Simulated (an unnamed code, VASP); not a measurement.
# Ta: VASP beside the unnamed code

```xyz
2
Lattice="3.3214 0.0000 0.0000 0.0000 3.3214 0.0000 0.0000 0.0000 3.3214" Properties=species:S:1:pos:R:3 pbc="T T T"
Ta    0.0000    0.0000    0.0000
Ta    1.6607    1.6607    1.6607
```

Alike in both runs: task single point; functional LDA; k mesh 8 × 8 × 8; occupations fermi-dirac, width 0.0816 eV; no spin polarisation.

```csv
,VASP,unnamed code
version,VASP 6.6.1,unnamed code
potentials or method,"VASP PAW LDA potentials, release 64 (Ta_pv), cutoff 500 eV","all-electron LAPW, scalar-relativistic"
```

```tsv
	VASP	unnamed code	unnamed code less VASP
pressure (GPa)	-11.3	-12.0	-0.70
```

LDA's correlation is that of Perdew and Zunger in VASP and of Perdew and Wang (1992) in the unnamed code. The unnamed code ran all-electron here, and VASP with PAW potentials.

Spin-orbit coupling is off throughout.

How long it took:

- unnamed code: 6.7 s of wall time on 1 thread of an Intel Xeon 6975P-C (Granite Rapids), started by `dft run input.yaml --threads 1 --pin off --max-ram 2560MiB --backend cpu --events-out ev --progress --plain --runs-dir out`.

Each run was timed once on a host shared with other jobs, which can slow it. A time includes anything else that the run computed. The unnamed code was a development build. These times show the scale of the cost.
